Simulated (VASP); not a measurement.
# PtSe in VASP: a series of runs, part 2 of 2

VASP 6.6.1.

### 3 Single point, PBE

This run uses another cell than the first one, of 28.01 Å³/atom.

File INCAR:

```
  PREC = Accurate
  ENCUT = 500
  EDIFF = 1E-6
  ISMEAR = -1
  SIGMA = 0.05
  LREAL = F
  LASPH = T
  NELM = 120
  ALGO = Normal
  ISIF = 2
  LWAVE = F
  LCHARG = F
  GGA = PE
  NBANDS = 15
  GGA_COMPAT = F
```

File KPOINTS:

```
Automatic mesh
0
Gamma
  7 7 7
```

File POSCAR:

```
PtSe
1.0
   -0.0607489446      3.0374472300      3.0374472300
    3.0374472300     -0.0607489446      3.0374472300
    2.9766982854      2.9766982854      0.0000000000
Pt Se
1 1
Direct
    0.0000000000      0.0000000000      0.0000000000
    0.2500000000      0.2500000000      0.2500000000
```

Potentials or basis: VASP PAW PBE potentials, release 64 (Pt, Se).

Run with:

```console
$ cat potpaw_PBE.64/Pt/POTCAR potpaw_PBE.64/Se/POTCAR > POTCAR
$ mpirun -np 1 vasp_std > vasp.out
```

OUTCAR:

```text
PREC = Accurate
   ENCUT = 500
   EDIFF = 1E-6
   ISMEAR = -1
   LREAL = F
   LASPH = T
   NELM = 120
   ISIF = 2
   GGA = PE

 ion  position               nearest neighbor table
   1  0.000  0.000  0.000-   2 2.60   2 2.60   2 2.67   2 2.67
   2  0.250  0.250  0.250-   1 2.60   1 2.60   1 2.67   1 2.67

  LATTYP: Found a body centered orthorhombic cell.
 ALAT       =     4.2096870863
 B/A-ratio  =     1.0408163265
 C/A-ratio  =     1.4430750636

  Lattice vectors:

 A1 = (   0.0607489446,  -3.0374472300,  -3.0374472300)
 A2 = (  -0.0607489446,   3.0374472300,  -3.0374472300)
 A3 = (   3.0374472300,  -0.0607489446,   3.0374472300)

Analysis of symmetry for initial positions (statically):
=====================================================================
 Subroutine PRICEL returns:
 Original cell was already a primitive cell.

 Routine SETGRP: Setting up the symmetry group for a
 body centered orthorhombic supercell.

 Subroutine GETGRP returns: Found  4 space group operations
 (whereof  4 operations were pure point group operations)
 out of a pool of  8 trial point group operations.

The static configuration has the point symmetry C_2v.

Analysis of symmetry for dynamics (positions and initial velocities):
=====================================================================
 Subroutine PRICEL returns:
 Original cell was already a primitive cell.

 Routine SETGRP: Setting up the symmetry group for a
 body centered orthorhombic supercell.

 Subroutine GETGRP returns: Found  4 space group operations
 (whereof  4 operations were pure point group operations)
 out of a pool of  8 trial point group operations.

The dynamic configuration has the point symmetry C_2v.

 Subroutine INISYM returns: Found  4 space group operations
 (whereof  4 operations are pure point group operations),
 and found     1 'primitive' translations

----------------------------------------------------------------------------------------

                                     Primitive cell

  volume of cell :      56.0251

  direct lattice vectors                    reciprocal lattice vectors
    -0.060748945  3.037447230  3.037447230    -0.161384229  0.161384229  0.164611913
     3.037447230 -0.060748945  3.037447230     0.161384229 -0.161384229  0.164611913
     2.976698285  2.976698285  0.000000000     0.167971340  0.167971340 -0.164611913

  length of vectors
     4.296028606  4.296028606  4.209687086     0.281401529  0.281401529  0.289008346

  position of ions in fractional coordinates (direct lattice)
     0.000000000  0.000000000  0.000000000
     0.250000000  0.250000000  0.250000000

  ion indices of the primitive-cell ions
   primitive index   ion index
                 1           1
                 2           2

----------------------------------------------------------------------------------------

 KPOINTS: Automatic mesh

Automatic generation of k-mesh.
 Grid dimensions read from file:
[... 25 lines left out ...]
  0.428571 -0.000000  0.000000      4.000000
  0.142857  0.142857  0.000000      2.000000
  0.285714  0.142857  0.000000      4.000000
[... 16 lines left out ...]
 -0.142857  0.000000  0.142857      8.000000
  0.285714  0.285714  0.142857      4.000000
 [... further k-points ...]
   k-points           NKPTS =     64   k-points in BZ     NKDIM =     64   number of bands    NBANDS=     15
   number of dos      NEDOS =    301   number of ions     NIONS =      2
   total plane-waves  NPLWV =  32768
   dimension x,y,z NGX =    32 NGY =   32 NGZ =   32
   dimension x,y,z NGXF=    64 NGYF=   64 NGZF=   64
   ions per type =               1   1
   NGX,Y,Z   is equivalent  to a cutoff of  12.38, 12.38, 12.64 a.u.
   NGXF,Y,Z  is equivalent  to a cutoff of  24.77, 24.77, 25.27 a.u.
 SYSTEM =  unknown system
   PREC   = accura    normal or accurate (medium, high low for compatibility)
   ISTART =      0    job   : 0-new  1-cont  2-samecut
   ICHARG =      2    charge: 1-file 2-atom 10-const
   ISPIN  =      1    spin polarized calculation?
   LNONCOLLINEAR =      F non collinear calculations
   LSORBIT =      F    spin-orbit coupling
   LASPH  =      T    aspherical Exc in radial PAW
   ENCUT  =  500.0 eV  36.75 Ry    6.06 a.u.   7.83  7.83  7.68*2*pi/ulx,y,z
   NELM   =    120;   NELMIN=  2; NELMDL= -5     # of ELM steps
   EDIFF  = 0.1E-05   stopping-criterion for ELM
   LREAL  =      F    real-space projection
   EDIFFG = 0.1E-04   stopping-criterion for IOM
   NSW    =      0    number of steps for IOM
   IBRION =     -1    ionic relax: 0-MD 1-quasi-New 2-CG
   NFREE  =      0    steps in history (QN), initial steepest desc. (CG)
   ISIF   =      2    stress and relaxation
   ISYM   =      2    0-nonsym 1-usesym 2-fastsym
   POTIM  = 0.5000    time-step for ionic-motion
   TEBEG  =    0.0;   TEEND  =   0.0 temperature during run
   PSTRESS=    0.0 pullay stress
   NELECT =      16.0000    total number of electrons
   NUPDOWN=      -1.0000    fix difference up-down
   EMIN   =  10.00;   EMAX   =-10.00  energy-range for DOS
   EFERMI =   0.00;   METHOD = LEGACY
   ISMEAR =    -1;   SIGMA  =   0.05  broadening in eV -4-tet -1-fermi 0-gaus
   EFERMI_NEDOS =   21; number of points for ismear=-14 and -15
   IALGO  =     38    algorithm
   IMIX   =      4    mixing-type and parameters
     AMIX     =   0.40;   BMIX     =  1.00
     AMIX_MAG =   1.60;   BMIX_MAG =  1.00
  volume/ion in A,a.u.               =      28.01       189.04
  Fermi-wavevector in a.u.,A,eV,Ry     =   1.078087  2.037290 15.813679  1.162273
  Thomas-Fermi vector in A             =   2.214017
   LORBIT       =      0    0 simple, 1 ext, 2 COOP (PROOUT), +10 PAW based schemes
   GGA     = PE    functional components
   LHFCALC =     F    Hartree Fock is set to
   AEXX    =    0.0000 exact exchange contribution
   IVDW    =     0    specifies the selected vdW correction
   LEPSILON=     F    determine dielectric tensor
   LRPA    =     F    only Hartree local field effects (RPA)
 non-spin polarized calculation
  energy-cutoff  :      500.00
  volume of cell :       56.03
 maximum number of plane-waves:      1434
   NGX = 15   NGY = 15   NGZ = 15

 number of electron      16.0000000 magnetization

 Free energy of the ion-electron system (eV)
  ---------------------------------------------------
  ext. energy  EPLUGINS =         0.00000000
  ---------------------------------------------------
  free energy    TOTEN  =        -9.14235602 eV

  energy without entropy =       -9.12461931  energy(sigma->0) =       -9.13348767

 E-fermi :   2.9950     XC(G=0):  -9.1327

 val. band max:        2.9630968252   @ k =  -0.2857   0.1429   0.0000
 cond. band min:       3.0185590037   @ k =  -0.2857   0.0000   0.1429
 fundamental gap:      0.0554621784
 Fermi energy:         2.9950423458

 k-point     1 :       0.0000    0.0000    0.0000
  band No.  band energies     occupation
      1     -10.6245      2.00000
      2      -1.3810      2.00000
      3      -1.3472      2.00000
      4      -1.3052      2.00000
      5       0.8779      2.00000
      6       0.8810      2.00000
      7       3.3142      0.00337
      8       4.6280      0.00000
      9       4.6759      0.00000
     10       4.7239      0.00000
     11       9.3184      0.00000
     12       9.5856      0.00000
     13       9.8504      0.00000
     14      13.0424      0.00000
[... 401 lines left out ...]
      2      -1.7804      2.00000
      3      -1.1878      2.00000
      4      -1.0640      2.00000
      5       0.7394      2.00000
      6       0.9694      2.00000
      7       2.4767      1.99994
      8       3.5303      0.00004
      9       3.7110      0.00000
     10       5.8478      0.00000
     11       8.5298      0.00000
     12      10.3607      0.00000
     13      10.5388      0.00000
     14      12.9445      0.00000
     15      14.8373      0.00000

 [... further k-points ...]

------------------------ aborting loop because EDIFF is reached ----------------------------------------

  FORCE on cell =-STRESS in cart. coord.  units (eV):
  Direction    XX          YY          ZZ          XY          YZ          ZX
  --------------------------------------------------------------------------------------
  -------------------------------------------------------------------------------------
  Total       -3.9125673     -3.9125673     -3.9052094      0.1142392     -0.0000000     -0.0000000
  in kB     -111.8896541   -111.8896541   -111.6792385      3.2669563     -0.0000000     -0.0000000
  external PRESSURE =    -111.8195156 kB  Pullay stress =       0.0000000 kB

 VOLUME and BASIS-vectors are now :
 -----------------------------------------------------------------------------
  energy-cutoff  :      500.00
  volume of cell :       56.03
      direct lattice vectors                 reciprocal lattice vectors
    -0.060748945  3.037447230  3.037447230    -0.161384229  0.161384229  0.164611913
     3.037447230 -0.060748945  3.037447230     0.161384229 -0.161384229  0.164611913
     2.976698285  2.976698285  0.000000000     0.167971340  0.167971340 -0.164611913

 POSITION                                       TOTAL-FORCE (eV/Angst)
 -----------------------------------------------------------------------------------
      0.00000      0.00000      0.00000         0.000000      0.000000      0.023708
      1.48835      1.48835      1.51872        -0.000000     -0.000000     -0.023708
 -----------------------------------------------------------------------------------
    total drift:                               -0.000000     -0.000000     -0.000065

  FREE ENERGIE OF THE ION-ELECTRON SYSTEM (eV)
  ---------------------------------------------------
  free  energy   TOTEN  =        -9.1423560215 eV

  energy  without entropy=       -9.1246193103  energy(sigma->0) =       -9.13348767
```

Run time: 21 s. Hardware: 1 thread of Intel Xeon 8481C, shared host; peak memory 0.21 GiB.

What came out:

- Free energy: -9.1424 eV
- Pressure: -11.2 GPa
- Largest force: 0.024 eV/Å
- Band gap on the k mesh: zero (bands 8 and 9 overlap by 2.42 eV)

Forces in eV/Å, atoms in the order of the input:
```
Pt   0.000  0.000  0.024
Se   0.000  0.000 -0.024
```

Levels at points of the mesh, in eV from the Fermi level:
| k point | band 6 | band 7 | band 8 | band 9 | band 10 | band 11 |
| --- | --- | --- | --- | --- | --- | --- |
| (0.00, 0.00, 0.00) | -2.11 | 0.32 | 1.63 | 1.68 | 1.73 | 6.32 |

Caveat: the cell stands under tension; spin-orbit coupling is left out, which moves the levels of the heavy elements.

### 4 Single point, PBE

This run uses another cell than the first one, of 28.02 Å³/atom.

File INCAR:

```
PREC     = Accurate       # precision mode
ENCUT    = 500            # plane-wave cutoff, eV
EDIFF    = 1E-6           # SCF threshold, eV
ISMEAR   = -1             # smearing method
SIGMA    = 0.05           # smearing width, eV
LREAL    = F              # projectors in reciprocal space
LASPH    = T              # aspherical terms in the spheres
NELM     = 120            # most SCF steps
ALGO     = Normal         # electronic algorithm
ISIF     = 2              # what is computed and relaxed
LWAVE    = F              # write WAVECAR
LCHARG   = F              # write CHGCAR
GGA      = PE             # functional
NBANDS   = 15             # bands
GGA_COMPAT= F
```

File KPOINTS:

```
Automatic mesh
0
Gamma
  6 6 6
```

File POSCAR:

```
PtSe
1.0
    0.0000000000      3.0374472300      3.0374472300
    3.0374472300      0.0000000000      3.0374472300
    3.0374472300      3.0374472300      0.0000000000
Pt Se
1 1
Direct
    0.0000000000      0.0000000000      0.0000000000
    0.2500000000      0.2500000000      0.2500000000
```

Potentials or basis: VASP PAW PBE potentials, release 64 (Pt, Se).

Run with:

```console
$ cat potpaw_PBE.64/Pt/POTCAR potpaw_PBE.64/Se/POTCAR > POTCAR
$ mpirun -np 1 vasp_std > vasp.out
```

OUTCAR:

```text
PREC = Accurate
   ENCUT = 500
   EDIFF = 1E-6
   ISMEAR = -1
   LREAL = F
   LASPH = T
   NELM = 120
   ISIF = 2
   GGA = PE

 ion  position               nearest neighbor table
   1  0.000  0.000  0.000-   2 2.63   2 2.63   2 2.63   2 2.63
   2  0.250  0.250  0.250-   1 2.63   1 2.63   1 2.63   1 2.63

  LATTYP: Found a face centered cubic cell.
 ALAT       =     6.0748944600

  Lattice vectors:

 A1 = (   0.0000000000,   3.0374472300,   3.0374472300)
 A2 = (   3.0374472300,   0.0000000000,   3.0374472300)
 A3 = (   3.0374472300,   3.0374472300,   0.0000000000)

Analysis of symmetry for initial positions (statically):
=====================================================================
 Subroutine PRICEL returns:
 Original cell was already a primitive cell.

 Routine SETGRP: Setting up the symmetry group for a
 face centered cubic supercell.

 Subroutine GETGRP returns: Found 24 space group operations
 (whereof 24 operations were pure point group operations)
 out of a pool of 48 trial point group operations.

The static configuration has the point symmetry T_d .

[... 161 lines left out ...]
      3      -1.3452      2.00000
      4      -1.3452      2.00000
      5       0.8762      2.00000
      6       0.8762      2.00000
      7       3.3213      0.00258
      8       4.6656      0.00000
      9       4.6656      0.00000
     10       4.6656      0.00000
     11       9.5703      0.00000
     12       9.5703      0.00000
     13       9.5703      0.00000
     14      13.0258      0.00000
[... 257 lines left out ...]
      2      -1.9119      2.00000
      3      -1.0256      2.00000
      4      -0.5477      2.00000
      5       0.8059      2.00000
      6       1.0894      2.00000
      7       1.1418      2.00000
      8       1.7358      2.00000
      9       2.5837      1.99939
     10       7.7307      0.00000
     11       8.3056      0.00000
     12      11.1095      0.00000
     13      11.4061      0.00000
     14      14.1511      0.00000
     15      15.7237      0.00000

------------------------ aborting loop because EDIFF is reached ----------------------------------------

  FORCE on cell =-STRESS in cart. coord.  units (eV):
  Direction    XX          YY          ZZ          XY          YZ          ZX
  --------------------------------------------------------------------------------------
  -------------------------------------------------------------------------------------
  Total       -3.9104634     -3.9104634     -3.9104634      0.0000000     -0.0000000      0.0000000
  in kB     -111.7847562   -111.7847562   -111.7847562      0.0000000     -0.0000000      0.0000000
  external PRESSURE =    -111.7847562 kB  Pullay stress =       0.0000000 kB

 VOLUME and BASIS-vectors are now :
 -----------------------------------------------------------------------------
  energy-cutoff  :      500.00
  volume of cell :       56.05
      direct lattice vectors                 reciprocal lattice vectors
     0.000000000  3.037447230  3.037447230    -0.164611913  0.164611913  0.164611913
     3.037447230  0.000000000  3.037447230     0.164611913 -0.164611913  0.164611913
     3.037447230  3.037447230  0.000000000     0.164611913  0.164611913 -0.164611913

 POSITION                                       TOTAL-FORCE (eV/Angst)
 -----------------------------------------------------------------------------------
      0.00000      0.00000      0.00000         0.000000      0.000000      0.000000
      1.51872      1.51872      1.51872        -0.000000     -0.000000     -0.000000
 -----------------------------------------------------------------------------------
    total drift:                               -0.000000     -0.000000     -0.000000

  FREE ENERGIE OF THE ION-ELECTRON SYSTEM (eV)
  ---------------------------------------------------
  free  energy   TOTEN  =        -9.1371672238 eV

  energy  without entropy=       -9.1171369343  energy(sigma->0) =       -9.12715208
```

OSZICAR:

```text
N       E                     dE             d eps       ncg     rms          rms(c)
DAV:   1     0.709705948958E+02    0.70971E+02   -0.67124E+03   488   0.882E+02
DAV:   2    -0.651387301183E+01   -0.77484E+02   -0.70183E+02   592   0.172E+02
DAV:   3    -0.931708608745E+01   -0.28032E+01   -0.27788E+01   585   0.348E+01
DAV:   4    -0.933777603028E+01   -0.20690E-01   -0.20687E-01   606   0.320E+00
DAV:   5    -0.933810938737E+01   -0.33336E-03   -0.33335E-03   634   0.403E-01    0.647E+00
DAV:   6    -0.917379506999E+01    0.16431E+00   -0.87501E-01   501   0.761E+00    0.417E+00
DAV:   7    -0.914233030592E+01    0.31465E-01   -0.89798E-02   543   0.262E+00    0.240E+00
DAV:   8    -0.913747454677E+01    0.48558E-02   -0.24514E-02   592   0.116E+00    0.340E-01
DAV:   9    -0.913718386539E+01    0.29068E-03   -0.16145E-03   557   0.241E-01    0.781E-02
DAV:  10    -0.913715101451E+01    0.32851E-04   -0.32009E-04   606   0.142E-01    0.220E-02
DAV:  11    -0.913716627954E+01   -0.15265E-04   -0.16524E-05   536   0.309E-02    0.321E-03
DAV:  12    -0.913716722380E+01   -0.94426E-06   -0.16982E-06   537   0.877E-03
   1 F= -.91371672E+01 E0= -.91271521E+01  d E =-.200303E-01
```

stdout:

```text
POSCAR found type information on POSCAR PtSe
 POSCAR found :  2 types and       2 ions
 scaLAPACK will be used
 LDA part: xc-table for (Slater+PW92), standard interpolation
 POSCAR, INCAR and KPOINTS ok, starting setup
 FFT: planning ... GRIDC
 FFT: planning ... GRID_SOFT
 FFT: planning ... GRID
 WAVECAR not read
 entering main loop
```

Run time: 8.4 s. Hardware: 1 thread of Intel Xeon 8481C, shared host; peak memory 0.18 GiB.

What came out:

* Free energy: -9.1372 eV
* Pressure: -11.2 GPa
* Band gap on the k mesh: zero (bands 8 and 9 overlap by 2.58 eV)

Levels at points of the mesh, in eV from the Fermi level:
| k point | band 4 | band 5 | band 6 | band 7 | band 8 | band 9 | band 10 | band 11 | band 12 | band 13 |
| --- | --- | --- | --- | --- | --- | --- | --- | --- | --- | --- |
| (0.00, 0.00, 0.00) | -4.33 | -2.11 | -2.11 | 0.33 | 1.68 | 1.68 | 1.68 | 6.58 | 6.58 | 6.58 |
| (0.50, 0.00, 0.00) | -4.07 | -2.01 | -2.01 | -1.87 | 0.51 | 0.51 | 2.43 | 7.47 | 7.47 | 7.49 |
| (0.50, 0.50, 0.00) | -3.54 | -2.08 | -1.87 | -1.84 | -0.91 | -0.91 | 4.26 | 4.47 | 8.89 | 10.81 |

Caveat: the cell stands under tension; spin-orbit coupling is left out, which moves the levels of the heavy elements.

### 5 Single point, PBE

This run uses another cell than the first one, of 28.02 Å³/atom.

File INCAR:

```
ALGO = Normal
EDIFF = 1E-6
ENCUT = 500
GGA = PE
GGA_COMPAT = F
ISIF = 2
ISMEAR = -1
LASPH = T
LCHARG = F
LREAL = F
LWAVE = F
NBANDS = 15
NELM = 120
PREC = Accurate
SIGMA = 0.05
```

File KPOINTS:

```
k-points
0
Gamma
  7 7 7
```

File POSCAR:

```
PtSe
1.0
    0.0303744723      3.0374472300      3.0374472300
    3.0374472300      0.0303744723      3.0374472300
    3.0678217023      3.0678217023      0.0000000000
Pt Se
1 1
Direct
    0.0000000000      0.0000000000      0.0000000000
    0.2500000000      0.2500000000      0.2500000000
```

Run with:

```console
$ cat potpaw_PBE.64/Pt/POTCAR potpaw_PBE.64/Se/POTCAR > POTCAR
$ mpirun -np 1 vasp_std > vasp.out
```

It took 22 s on 1 thread of Intel Xeon 8481C, shared host; peak memory 0.21 GiB.

Results (log left out):

- Free energy: -9.1430 eV
- Pressure: -11.3 GPa
- Largest force: 0.010 eV/Å
- Band gap on the k mesh: zero (bands 8 and 9 overlap by 2.43 eV)

Forces on the atoms (eV/Å):
```
Pt   0.000  0.000 -0.010
Se   0.000  0.000  0.010
```

Stress tensor (GPa, compression positive):
```
-11.27  -0.18   0.00
 -0.18 -11.27   0.00
  0.00   0.00 -11.27
```

Levels at points of the mesh, in eV from the Fermi level:
| k point | band 6 | band 7 | band 8 | band 9 | band 10 | band 11 |
| --- | --- | --- | --- | --- | --- | --- |
| (0.00, 0.00, 0.00) | -2.11 | 0.33 | 1.66 | 1.68 | 1.70 | 6.45 |

Caveat: the cell stands under tension; spin-orbit coupling is left out, which moves the levels of the heavy elements.

### 6 The runs side by side

| cell | k mesh | gap on the mesh (eV) | pressure (GPa) | largest force (eV/Å) |
| --- | --- | --- | --- | --- |
| a = 4.208 Å, angles 60.0°, 2 atoms | 8 × 8 × 8 | none | -8.8 | - |
| a = 4.296, b = 4.296, c = 4.210 Å, angles 60.7, 60.7, 61.3°, 2 atoms | 7 × 7 × 7 | none | -11.2 | 0.02 |
| a = 4.296 Å, angles 60.0°, 2 atoms | 6 × 6 × 6 | none | -11.2 | - |
| a = 4.296, b = 4.296, c = 4.339 Å, angles 59.7, 59.7, 59.3°, 2 atoms | 7 × 7 × 7 | none | -11.3 | 0.01 |

Alike in all rows: task single point; level PBE; potentials or basis VASP PAW PBE potentials, release 64 (Pt, Se); no spin polarisation; cutoff (eV) 500; smearing fermi-dirac 0.05 eV.

Caveats: the cell stands under tension; spin-orbit coupling is left out, which moves the levels of the heavy elements.

Total energies depend on the potentials used, so only differences within one code and one set of settings carry meaning.

The gap in the log of VASP goes by the Fermi energy; the results here count the filled bands.